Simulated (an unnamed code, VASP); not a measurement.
Ti3Al: VASP beside the unnamed code

File INCAR:

```
SYSTEM = Ti3Al
PREC = Accurate
ENCUT = 600
EDIFF = 1E-6
ISMEAR = -1
SIGMA = 0.15
LREAL = .False.
LASPH = .True.
NELM = 80
ALGO = Fast
ISIF = 3
LWAVE = .False.
LCHARG = .False.
GGA = CA
IBRION = 2
NSW = 80
EDIFFG = -0.001
```

File KPOINTS:

```
Automatic mesh
0
Gamma
  6 6 6
  0 0 0
```

File POSCAR:

```
Ti3Al
1.0
    5.6159412359      0.0000000000      0.0000000000
   -2.8079706180      4.8635477765      0.0000000000
    0.0000000000      0.0000000000      4.5657584285
Ti Al
6 2
Direct
    0.8302898577      0.6605797155      0.2500000000
    0.1697101423      0.8302898577      0.7500000000
    0.3394202845      0.1697101423      0.2500000000
    0.1697101423      0.3394202845      0.7500000000
    0.8302898577      0.1697101423      0.2500000000
    0.6605797155      0.8302898577      0.7500000000
    0.3333333333      0.6666666667      0.2500000000
    0.6666666667      0.3333333333      0.7500000000
```

Input for the unnamed code:

```yaml
crystal:
  lattice:
    - [5.6159412359, 0.0, 0.0]
    - [-2.807970618, 4.8635477765, 0.0]
    - [0.0, 0.0, 4.5657584285]
  atoms:
    - { symbol: Ti, position: [0.8302898577, 0.6605797155, 0.25] }
    - { symbol: Ti, position: [0.1697101423, 0.8302898577, 0.75] }
    - { symbol: Ti, position: [0.3394202845, 0.1697101423, 0.25] }
    - { symbol: Ti, position: [0.1697101423, 0.3394202845, 0.75] }
    - { symbol: Ti, position: [0.8302898577, 0.1697101423, 0.25] }
    - { symbol: Ti, position: [0.6605797155, 0.8302898577, 0.75] }
    - { symbol: Al, position: [0.3333333333, 0.6666666667, 0.25] }
    - { symbol: Al, position: [0.6666666667, 0.3333333333, 0.75] }
basis:
  ecutwfc: 420
kpoints:
  mp_grid: { grid: [6, 6, 6] }
hamiltonian:
  xc: lda
  pseudopotentials: { kind: paw, paw: { folder: soft_1 } }
scf:
  occupations: { method: fermi_dirac, width: 0.15 }
output:
  forces: true
  stress: true
  eigenvalues: true
  write_density: true
  write_potential: true
  elf: true
  volumetric_format: npy
relax:
  adjacent_minimum: "off"
  f_tol: 0.001
  max_steps: 60
  cell: { stress_tol: 0.01 }
```

Alike in both runs: task relaxation of cell and atoms; functional LDA; k mesh 6 × 6 × 6; occupations fermi-dirac, width 0.15 eV; no spin polarisation.

|  | VASP | unnamed code |
| --- | --- | --- |
| version | VASP 6.6.1 | unnamed code |
| potentials or method | VASP PAW LDA potentials, release 64 (Ti_sv, Al), cutoff 600 eV | scalar-relativistic, plane waves, PAW |
| valence electrons in the cell | 78 | 78 |

The unnamed code gave:

```
gap on the k mesh at the Fermi level, each at its own relaxed structure (eV) : none
relaxed volume (Å³/atom)                                                     : 15.64
relaxed cell length with the largest relative difference (Å)                 : 4.565
```

Q: What did VASP give for the same quantities?

A: gap on the k mesh at the Fermi level, each at its own relaxed structure (eV): none; relaxed volume (Å³/atom): 15.65; relaxed cell length with the largest relative difference (Å): 4.566.

LDA's correlation is that of Perdew and Zunger in VASP and of Perdew and Wang (1992) in the unnamed code. A gap of «none» marks a metal or a gap that the smearing closes.

Time and hardware:

- unnamed code: 9.5 s of wall time on 4 threads of an Intel Xeon 6975P-C (Granite Rapids), started by `dft run input.yaml --threads 4 --pin off --max-ram 10240MiB --backend cpu --events-out ev --progress --plain --runs-dir out`.

Each time is that of a single run on a host shared with other jobs, which can slow it. The unnamed code's time covers its whole relaxation, of 5 steps. The unnamed code was a development build.
